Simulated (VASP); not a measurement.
Wanted: the native input for a VASP 6.6.1 run.

```yaml
Task: single point
Functional: PBEsol
Potentials_or_basis: VASP PAW PBE potentials, release 64 (Mo_sv, S)
Cutoff: 500 eV
k_mesh: 12 × 12 × 2
Occupations: fermi-dirac, width 0.05 eV
Spin: no spin polarisation
Dipole_correction: no
Further_INCAR_settings: ALGO = Normal; EDIFF = 1e-06; NBANDS = 20
```

The structure of MoS2 lies in POSCAR:

```
MoS2
1.0
    3.1414884299     -0.0000028481      0.0000000000
   -1.5707417484      2.7206102101      0.0000000000
    0.0000000000      0.0000000000     17.3372206618
Mo S
1 2
Direct
    0.0000000000      0.0000000000      0.0000000000
    0.3333333333      0.6666666667      0.0898692410
    0.3333333333      0.6666666667      0.9101307590
```

One way to write it, as run:

INCAR

```
  PREC = Accurate
  ENCUT = 500
  EDIFF = 1E-6
  ISMEAR = -1
  SIGMA = 0.05
  LREAL = F
  LASPH = T
  NELM = 120
  ALGO = Normal
  ISIF = 2
  LWAVE = F
  LCHARG = T
  GGA = PS
  LELF = T
  LVHAR = T
  NBANDS = 20
  GGA_COMPAT = F
```

KPOINTS

```
regular mesh
0
Gamma
  12 12 2
```

Potentials or basis: VASP PAW PBE potentials, release 64 (Mo_sv, S).

Command:

```console
$ cat potpaw_PBE.64/Mo_sv/POTCAR potpaw_PBE.64/S/POTCAR > POTCAR
$ mpirun -np 1 vasp_std > vasp.out
```

Results of the run:

The band gap on the k mesh is 1.81 eV.

Caveat: there is no dipole correction, which matters where the two faces differ.

Run time: 110 s on 1 thread of Intel(R) Xeon(R) Processor (Emerald Rapids), on a shared host, peak memory 0.3 GiB.
